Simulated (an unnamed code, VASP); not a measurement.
One calculation of CuH2, two programs

```
Cu H
1.0
     4.50643    0.00000    0.00000
     0.00000    4.50643    0.00000
     0.00000    0.00000    2.82549
Cu H
2 4
Direct
  0.00000 0.00000 0.02455
  0.50000 0.50000 0.02455
  0.25052 0.75052 0.02416
  0.74948 0.24948 0.02416
  0.24948 0.25052 0.02416
  0.75052 0.74948 0.02416
```

Alike in both runs: functional PBE; k mesh 4 × 4 × 6; occupations gaussian, width 0.1 eV; no spin polarisation.

The unnamed code relaxed the structure, and its values are those at the end. VASP's run is a single point on that final structure, the one shown.

|  | VASP | unnamed code |
| --- | --- | --- |
| version | VASP 6.6.1 | unnamed code |
| potentials or method | VASP PAW PBE potentials, release 64 (Cu, H) | scalar-relativistic, plane waves, PAW |
| plane-wave cutoff (eV) | 520 | 420 |
| valence electrons in the cell | 26 | 42 |

|  | VASP | unnamed code | unnamed code less VASP |
| --- | --- | --- | --- |
| gap on the k mesh at the Fermi level (eV) | none | none | - |
| pressure (GPa) | 0.1 | 0.0 | -0.12 |

A gap of «none» marks a metal or a gap that the smearing closes. VASP's potentials hold 26 valence electrons a cell and the unnamed code's 42, so a difference there can come from the potentials and not from the codes.

The k mesh is coarse, so the values compare programs but aren't converged.

Cost of the runs:

|  | unnamed code | VASP |
| --- | --- | --- |
| wall time | 29 s | not given |
| run on | 1 thread | 1 core |
| processor | Intel Xeon Platinum 8488C (Sapphire Rapids) | Intel Xeon 6975P-C (Granite Rapids) |
| launch command | `dft run input.yaml --threads 1 --pin off --max-ram 2560MiB --backend cpu --events-out ev --progress --plain --runs-dir out` | `mpirun -np 1 vasp_std > vasp.out` |

Each time is that of a single run on a shared host, so it is rough. The unnamed code's time covers its whole relaxation, of 9 steps. The unnamed code was a development build.
